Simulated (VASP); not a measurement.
# CoSi2 (fluorite type) (Fm-3m) in VASP: notebook

Runs on CoSi2 (fluorite type). Level: LDA. Tasks: relaxation of cell and atoms, single point.

Everything below comes from runs of VASP 6.6.1. Logs are shortened: lines on timing, memory, paths and dates and some standing lists are left out, and cuts for length are marked.

## (1) The cell of the first run

Symmetry: Fm-3m, No. 225, cubic system. The conventional cell has a = 5.294 Å, b = 5.294 Å, c = 5.294 Å, α = 90.00°, β = 90.00°, γ = 90.00°. Co (site symmetry m-3m) has 8 Si at 2.29 Å within 3.0 Å. Within 3.0 Å of Si (site symmetry -43m) lie 4 Co at 2.29 Å and 6 Si at 2.65 Å.

## (2) Relaxation of cell and atoms, LDA

INCAR

```
ALGO = Normal ; EDIFF = 1E-7
EDIFFG = -0.005 ; ENCUT = 600
GGA = CA ; GGA_COMPAT = F
IBRION = 2 ; ISIF = 3
ISMEAR = -1 ; LASPH = T
LCHARG = F ; LREAL = F
LWAVE = F ; NELM = 120
NELMIN = 4 ; NSW = 60
PREC = Accurate ; SIGMA = 0.1
```

KPOINTS

```
k-points
0
Gamma
  10 10 10
```

POSCAR

```
CoSi2
1.0
    0.0000000000      2.6470344660      2.6470344660
    2.6470344660      0.0000000000      2.6470344660
    2.6470344660      2.6470344660      0.0000000000
Co Si
1 2
Direct
    0.0000000000      0.0000000000      0.0000000000
    0.2500000000      0.2500000000      0.2500000000
    0.7500000000      0.7500000000      0.7500000000
```

Potentials or basis: VASP PAW LDA potentials, release 64 (Co, Si).

Launch:

```console
cat potpaw_LDA.64/Co/POTCAR potpaw_LDA.64/Si/POTCAR > POTCAR
mpirun -np 1 vasp_std > vasp.out
```

OUTCAR:

```text
EDIFF = 1E-7
   EDIFFG = -0.005
   ENCUT = 600
   GGA = CA
   IBRION = 2
   ISIF = 3
   ISMEAR = -1
   LASPH = T
   LREAL = F
   NELM = 120
   NELMIN = 4
   NSW = 60
   PREC = Accurate

 ion  position               nearest neighbor table
   1  0.000  0.000  0.000-   3 2.29   3 2.29   3 2.29   2 2.29   3 2.29   2 2.29   2 2.29   2 2.29

   2  0.250  0.250  0.250-   1 2.29   1 2.29   1 2.29   1 2.29   3 2.65   3 2.65   3 2.65   3 2.65
                             3 2.65   3 2.65
   3  0.750  0.750  0.750-   1 2.29   1 2.29   1 2.29   1 2.29   2 2.65   2 2.65   2 2.65   2 2.65
                             2 2.65   2 2.65

  LATTYP: Found a face centered cubic cell.
 ALAT       =     5.2940689320

  Lattice vectors:

 A1 = (   0.0000000000,   2.6470344660,   2.6470344660)
 A2 = (   2.6470344660,   0.0000000000,   2.6470344660)
 A3 = (   2.6470344660,   2.6470344660,   0.0000000000)

Analysis of symmetry for initial positions (statically):
=====================================================================
 Subroutine PRICEL returns:
 Original cell was already a primitive cell.

 Routine SETGRP: Setting up the symmetry group for a
 face centered cubic supercell.

 Subroutine GETGRP returns: Found 48 space group operations
 (whereof 48 operations were pure point group operations)
 out of a pool of 48 trial point group operations.

The static configuration has the point symmetry O_h .

Analysis of symmetry for dynamics (positions and initial velocities):
=====================================================================
 Subroutine PRICEL returns:
 Original cell was already a primitive cell.

 Routine SETGRP: Setting up the symmetry group for a
 face centered cubic supercell.

 Subroutine GETGRP returns: Found 48 space group operations
 (whereof 48 operations were pure point group operations)
 out of a pool of 48 trial point group operations.

The dynamic configuration has the point symmetry O_h .

 Subroutine INISYM returns: Found 48 space group operations
 (whereof 48 operations are pure point group operations),
 and found     1 'primitive' translations

----------------------------------------------------------------------------------------

                                     Primitive cell

  volume of cell :      37.0944

  direct lattice vectors                    reciprocal lattice vectors
     0.000000000  2.647034466  2.647034466    -0.188890627  0.188890627  0.188890627
     2.647034466  0.000000000  2.647034466     0.188890627 -0.188890627  0.188890627
     2.647034466  2.647034466  0.000000000     0.188890627  0.188890627 -0.188890627

  length of vectors
     3.743472042  3.743472042  3.743472042     0.327168163  0.327168163  0.327168163

  position of ions in fractional coordinates (direct lattice)
     0.000000000  0.000000000  0.000000000
     0.250000000  0.250000000  0.250000000
     0.750000000  0.750000000  0.750000000

  ion indices of the primitive-cell ions
   primitive index   ion index
                 1           1
                 2           2
                 3           3

----------------------------------------------------------------------------------------

 KPOINTS: k-points

Automatic generation of k-mesh.
 Grid dimensions read from file:
 generate k-points for:   10   10   10

 Generating k-lattice:

  Cartesian coordinates                     Fractional coordinates (reciprocal lattice)
    -0.018889063  0.018889063  0.018889063     0.100000000  0.000000000  0.000000000
     0.018889063 -0.018889063  0.018889063     0.000000000  0.100000000  0.000000000
     0.018889063  0.018889063 -0.018889063     0.000000000  0.000000000  0.100000000

  Length of vectors
     0.032716816  0.032716816  0.032716816

  Shift w.r.t. Gamma in fractional coordinates (k-lattice)
     0.000000000  0.000000000  0.000000000

 Subroutine IBZKPT returns following result:
 ===========================================

 Found     47 irreducible k-points:

 Following reciprocal coordinates:
            Coordinates               Weight
  0.000000  0.000000  0.000000      1.000000
  0.100000  0.000000  0.000000      8.000000
  0.200000  0.000000  0.000000      8.000000
  0.300000  0.000000  0.000000      8.000000
  0.400000  0.000000  0.000000      8.000000
  0.500000  0.000000  0.000000      4.000000
[... 16 lines left out ...]
  0.300000  0.300000  0.000000      6.000000
  0.400000  0.300000  0.000000     24.000000
 [... further k-points ...]
   k-points           NKPTS =     47   k-points in BZ     NKDIM =     47   number of bands    NBANDS=     12
   number of dos      NEDOS =    301   number of ions     NIONS =      3
   total plane-waves  NPLWV =  27000
   dimension x,y,z NGX =    30 NGY =   30 NGZ =   30
   dimension x,y,z NGXF=    60 NGYF=   60 NGZF=   60
   ions per type =               1   2
   NGX,Y,Z   is equivalent  to a cutoff of  13.32, 13.32, 13.32 a.u.
   NGXF,Y,Z  is equivalent  to a cutoff of  26.65, 26.65, 26.65 a.u.
 SYSTEM =  unknown system
   PREC   = accura    normal or accurate (medium, high low for compatibility)
   ISTART =      0    job   : 0-new  1-cont  2-samecut
   ICHARG =      2    charge: 1-file 2-atom 10-const
   ISPIN  =      1    spin polarized calculation?
   LNONCOLLINEAR =      F non collinear calculations
   LSORBIT =      F    spin-orbit coupling
   LASPH  =      T    aspherical Exc in radial PAW
   ENCUT  =  600.0 eV  44.10 Ry    6.64 a.u.   7.48  7.48  7.48*2*pi/ulx,y,z
   NELM   =    120;   NELMIN=  4; NELMDL= -5     # of ELM steps
   EDIFF  = 0.1E-06   stopping-criterion for ELM
   LREAL  =      F    real-space projection
   EDIFFG = -.5E-02   stopping-criterion for IOM
   NSW    =     60    number of steps for IOM
   IBRION =      2    ionic relax: 0-MD 1-quasi-New 2-CG
   NFREE  =      1    steps in history (QN), initial steepest desc. (CG)
   ISIF   =      3    stress and relaxation
   ISYM   =      2    0-nonsym 1-usesym 2-fastsym
   POTIM  = 0.5000    time-step for ionic-motion
   TEBEG  =    0.0;   TEEND  =   0.0 temperature during run
   PSTRESS=    0.0 pullay stress
   NELECT =      17.0000    total number of electrons
   NUPDOWN=      -1.0000    fix difference up-down
   EMIN   =  10.00;   EMAX   =-10.00  energy-range for DOS
   EFERMI =   0.00;   METHOD = LEGACY
   ISMEAR =    -1;   SIGMA  =   0.10  broadening in eV -4-tet -1-fermi 0-gaus
   EFERMI_NEDOS =   21; number of points for ismear=-14 and -15
   IALGO  =     38    algorithm
   IMIX   =      4    mixing-type and parameters
     AMIX     =   0.40;   BMIX     =  1.00
     AMIX_MAG =   1.60;   BMIX_MAG =  1.00
  volume/ion in A,a.u.               =      12.36        83.44
  Fermi-wavevector in a.u.,A,eV,Ry     =   1.262181  2.385176 21.675444  1.593100
  Thomas-Fermi vector in A             =   2.395602
   LORBIT       =      0    0 simple, 1 ext, 2 COOP (PROOUT), +10 PAW based schemes
   GGA     = CA    functional components
   LHFCALC =     F    Hartree Fock is set to
   AEXX    =    0.0000 exact exchange contribution
   IVDW    =     0    specifies the selected vdW correction
   LEPSILON=     F    determine dielectric tensor
   LRPA    =     F    only Hartree local field effects (RPA)
 conjugate gradient relaxation of ions
 non-spin polarized calculation
  energy-cutoff  :      600.00
  volume of cell :       37.09
 maximum number of plane-waves:      1266
 NGX is ok and might be reduce to    30

--------------------------------------- Ionic step        1  -------------------------------------------

 number of electron      16.9999998 magnetization

 Free energy of the ion-electron system (eV)
  ---------------------------------------------------
  ext. energy  EPLUGINS =         0.00000000
  ---------------------------------------------------
  free energy    TOTEN  =       -21.94332079 eV

  energy without entropy =      -21.90958860  energy(sigma->0) =      -21.92645469

------------------------ aborting loop because EDIFF is reached ----------------------------------------

  FORCE on cell =-STRESS in cart. coord.  units (eV):
  Direction    XX          YY          ZZ          XY          YZ          ZX
  --------------------------------------------------------------------------------------
  -------------------------------------------------------------------------------------
  Total       -0.4552565     -0.4552565     -0.4552565      0.0000000      0.0000000      0.0000000
  in kB      -19.6633701    -19.6633701    -19.6633701      0.0000000      0.0000000      0.0000000
  external PRESSURE =     -19.6633701 kB  Pullay stress =       0.0000000 kB
[... 59 lines left out ...]
  energy  without entropy=      -21.9093984546  energy(sigma->0) =      -21.92575374

--------------------------------------- Ionic step        3  -------------------------------------------

 number of electron      16.9999996 magnetization

 Free energy of the ion-electron system (eV)
  ---------------------------------------------------
  ext. energy  EPLUGINS =         0.00000000
  ---------------------------------------------------
  free energy    TOTEN  =       -21.94558539 eV

  energy without entropy =      -21.91231946  energy(sigma->0) =      -21.92895242

 E-fermi :  10.6269     XC(G=0): -12.1137

 val. band max:       10.5618757721   @ k =   0.4000   0.0000   0.0000
 cond. band min:      10.6387441370   @ k =  -0.2000   0.3000   0.1000
 fundamental gap:      0.0768683649
 Fermi energy:        10.6268685152

 k-point     1 :       0.0000    0.0000    0.0000
  band No.  band energies     occupation
      1      -2.8070      2.00000
      2       6.3139      2.00000
      3       6.3139      2.00000
      4       6.3139      2.00000
      5       8.5480      2.00000
      6       8.5480      2.00000
      7      11.7333      0.00003
      8      14.0940      0.00000
      9      14.0940      0.00000
     10      14.0940      0.00000
     11      14.2037      0.00000
     12      14.2037      0.00000
[... 331 lines left out ...]
 k-point    24 :       0.4000    0.3000    0.0000
  band No.  band energies     occupation
      1      -0.2369      2.00000
      2       4.0985      2.00000
      3       5.4867      2.00000
      4       6.6311      2.00000
      5       6.6547      2.00000
      6       8.7291      2.00000
      7       8.9859      2.00000
      8       9.2797      2.00000
      9       9.6722      1.99986
     10      12.4516      0.00000
     11      13.9551      0.00000
     12      17.6509      0.00000

 [... further k-points ...]

------------------------ aborting loop because EDIFF is reached ----------------------------------------

  FORCE on cell =-STRESS in cart. coord.  units (eV):
  Direction    XX          YY          ZZ          XY          YZ          ZX
  --------------------------------------------------------------------------------------
  -------------------------------------------------------------------------------------
  Total       -0.0064950     -0.0064950     -0.0064950      0.0000000      0.0000000      0.0000000
  in kB       -0.2833042     -0.2833042     -0.2833042      0.0000000      0.0000000      0.0000000
  external PRESSURE =      -0.2833042 kB  Pullay stress =       0.0000000 kB
[... 18 lines left out ...]
  FREE ENERGIE OF THE ION-ELECTRON SYSTEM (eV)
  ---------------------------------------------------
  free  energy   TOTEN  =       -21.9455853896 eV

  energy  without entropy=      -21.9123194591  energy(sigma->0) =      -21.92895242

 reached required accuracy - stopping structural energy minimisation
```

It took 64 s on 1 thread of Intel Xeon 8481C, shared host; peak memory 0.17 GiB.

Results:

```yaml
Free_energy: -21.9456 eV
Relaxed_volume: 12.24 Å³/atom
Relaxed_cell: a = 3.731 Å, b = 3.731 Å, c = 3.731 Å, α = 60.00°, β = 60.00°, γ = 60.00°
Space_group_after_relaxing_to_0.1_Å: Fm-3m (No. 225)
Energy_gained_by_relaxing: 0.8 meV/atom
Ionic_steps: 3
Pressure_after_relaxing: 0.0 GPa
Band_gap_on_the_k_mesh: zero (an odd number of electrons rules out a gap without spin polarisation)
```

The path:
| step | energy change (eV) | largest force (eV/Å) | pressure (GPa) | volume (Å³) |
| --- | --- | --- | --- | --- |
| 1 | 0.0000 | 0.0000 | -1.97 | 37.09 |
| 2 | 0.0012 | 0.0000 | 2.52 | 36.29 |
| 3 | -0.0023 | 0.0000 | -0.03 | 36.73 |

Final structure:
```
Co Si
1.0
     0.00000    2.63837    2.63837
     2.63837    0.00000    2.63837
     2.63837    2.63837    0.00000
Co Si
1 2
Direct
  0.00000 0.00000 0.00000
  0.25000 0.25000 0.25000
  0.75000 0.75000 0.75000
```

Caveat: an odd number of electrons without spin polarisation forces a metal; a magnetic or distorted state may lie lower. Spin polarisation is off, so any magnetic state and its effect on volume and gap are missing.

## (3) Single point, LDA (11.49 Å³/atom)

This run uses another cell than the first one, of 11.49 Å³/atom.

INCAR

```
ALGO = Normal
EDIFF = 1E-6
ENCUT = 600
GGA = CA
GGA_COMPAT = False
ISIF = 2
ISMEAR = -1
LASPH = True
LCHARG = False
LREAL = False
LWAVE = False
NBANDS = 16
NELM = 120
PREC = Accurate
SIGMA = 0.1
```

KPOINTS is that of step 2.

POSCAR

```
CoSi2
1.0
    0.0000000000      2.5834154768      2.5834154768
    2.5834154768      0.0000000000      2.5834154768
    2.5834154768      2.5834154768      0.0000000000
Co Si
1 2
Direct
    0.0000000000      0.0000000000      0.0000000000
    0.2500000000      0.2500000000      0.2500000000
    0.7500000000      0.7500000000      0.7500000000
```

Potentials or basis: VASP PAW LDA potentials, release 64 (Co, Si).

Launch:

```console
cat potpaw_LDA.64/Co/POTCAR potpaw_LDA.64/Si/POTCAR > POTCAR
mpirun -np 1 vasp_std > vasp.out
```

Wall time 34 s (1 thread of Intel Xeon 8481C, shared host); peak memory 0.17 GiB.

Results (log left out):

| Item | Value |
| --- | --- |
| Free energy | -21.8471 eV |
| Pressure | 14.8 GPa |
| Band gap on the k mesh | zero (an odd number of electrons rules out a gap without spin polarisation) |

Levels at points of the mesh, in eV from the Fermi level:
| k point | band 6 | band 7 | band 8 | band 9 | band 10 | band 11 | band 12 | band 13 |
| --- | --- | --- | --- | --- | --- | --- | --- | --- |
| (0.00, 0.00, 0.00) | -2.32 | 1.78 | 3.47 | 3.47 | 3.47 | 3.85 | 3.85 | 3.85 |
| (0.50, 0.00, 0.00) | -1.98 | -1.98 | -0.51 | -0.51 | 2.97 | 3.75 | 3.75 | 5.26 |
| (0.50, 0.50, 0.00) | -2.34 | -2.34 | -2.26 | -1.62 | 2.00 | 2.96 | 8.70 | 10.60 |

Caveat: the cell stands under pressure; an odd number of electrons without spin polarisation forces a metal; a magnetic or distorted state may lie lower. Spin polarisation is off, so any magnetic state and its effect on volume and gap are missing.

## (4) Single point, LDA (12.23 Å³/atom)

This run uses another cell than the first one, of 12.23 Å³/atom.

INCAR

```
  PREC = Accurate
  ENCUT = 600
  EDIFF = 1E-6
  ISMEAR = -1
  SIGMA = 0.1
  LREAL = F
  LASPH = T
  NELM = 120
  ALGO = Normal
  ISIF = 2
  LWAVE = F
  LCHARG = F
  GGA = CA
  NBANDS = 16
  GGA_COMPAT = F
```

KPOINTS

```
Automatic mesh
0
Gamma
  10 10 10
```

POSCAR

```
CoSi2
1.0
    0.0000000000      2.6372520535      2.6372520535
    2.6372520535      0.0000000000      2.6372520535
    2.6372520535      2.6372520535      0.0000000000
Co Si
1 2
Direct
    0.0000000000      0.0000000000      0.0000000000
    0.2500000000      0.2500000000      0.2500000000
    0.7500000000      0.7500000000      0.7500000000
```

Launch:

```console
cat potpaw_LDA.64/Co/POTCAR potpaw_LDA.64/Si/POTCAR > POTCAR
mpirun -np 1 vasp_std > vasp.out
```

Run time: 24 s. Hardware: 1 thread of Intel Xeon 8481C, shared host; peak memory 0.17 GiB.

Results (log left out):

- Free energy: -21.9454 eV
- Pressure: 0.2 GPa
- Band gap on the k mesh: zero (an odd number of electrons rules out a gap without spin polarisation)

Levels at points of the mesh, in eV from the Fermi level:
```tsv
k point	band 5	band 6	band 7	band 8	band 9	band 10	band 11	band 12	band 13	band 14
(0.00, 0.00, 0.00)	-2.08	-2.08	1.12	3.47	3.47	3.47	3.58	3.58	3.58	5.81
(0.50, 0.00, 0.00)	-2.34	-1.79	-1.79	-0.48	-0.48	2.77	3.55	3.55	4.68	10.56
(0.50, 0.50, 0.00)	-3.76	-2.15	-2.15	-2.07	-1.46	1.72	2.93	8.65	9.94	9.94
```

Caveat: an odd number of electrons without spin polarisation forces a metal; a magnetic or distorted state may lie lower.

## (5) Summary

```tsv
task	cell	gap on the mesh (eV)	pressure (GPa)
relaxation of cell and atoms	relaxed from a = 3.743 Å, angles 60.0°, 3 atoms	none	0.0
single point	a = 3.654 Å, angles 60.0°, 3 atoms	none	14.8
single point	a = 3.730 Å, angles 60.0°, 3 atoms	none	0.2
```

Alike in all rows: level LDA; potentials or basis VASP PAW LDA potentials, release 64 (Co, Si); no spin polarisation; k mesh 10 × 10 × 10; cutoff (eV) 600; smearing fermi-dirac 0.1 eV.

Caveats: an odd number of electrons without spin polarisation forces a metal; a magnetic or distorted state may lie lower; the cell stands under pressure (at least some runs).

Total energies depend on the potentials used, so only differences within one code and one set of settings carry meaning.

The gap in the log of VASP goes by the Fermi energy; the results here count the filled bands.